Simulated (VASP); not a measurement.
# PtSe2: single point with PBE

The system is PtSe2.

```
Pt Se
1.0
     3.82077    0.00000    0.00000
    -1.91039    3.30888    0.00000
     0.00000    0.00000    5.19354
Pt Se
1 2
Direct
  0.00000 0.00000 0.00000
  0.33333 0.66667 0.25000
  0.66667 0.33333 0.75000
```

```yaml
Program: VASP 6.6.1
Task: single point
Functional: PBE
Potentials_or_basis: VASP PAW PBE potentials, release 64 (Pt, Se)
Cutoff: 500 eV
k_mesh: 9 × 9 × 6
Occupations: fermi-dirac, width 0.1 eV
Spin: no spin polarisation
Dipole_correction: no
Further_INCAR_settings: ALGO = Normal; EDIFF = 1e-06; NBANDS = 18
```

* Pressure: -2.1 GPa
* Largest force: 0.288 eV/Å
* Band gap on the k mesh: zero (bands 11 and 12 overlap by 0.35 eV)

Forces on the atoms (eV/Å):
```
Pt   0.000  0.000  0.000
Se   0.000  0.000 -0.288
Se   0.000  0.000  0.288
```

Stress tensor (GPa, compression positive):
```
-2.52  0.00  0.00
 0.00 -2.52  0.00
 0.00  0.00 -1.32
```

Levels at points of the mesh, in eV from the Fermi level:
| k point | band 7 | band 8 | band 9 | band 10 | band 11 | band 12 | band 13 | band 14 | band 15 | band 16 |
| --- | --- | --- | --- | --- | --- | --- | --- | --- | --- | --- |
| (0.00, 0.00, 0.00) | -3.54 | -2.31 | -0.94 | -0.94 | 0.41 | 1.38 | 1.38 | 3.74 | 3.84 | 7.35 |
| (0.00, 0.00, 0.50) | -3.57 | -2.62 | -1.68 | -1.33 | -1.33 | 2.10 | 2.10 | 4.88 | 5.85 | 6.82 |

Run time: 49 s on 1 thread of Intel(R) Xeon(R) Processor (Emerald Rapids) (shared host), peak memory 0.22 GiB.

Caveat: spin-orbit coupling is left out, which moves the levels of the heavy elements.
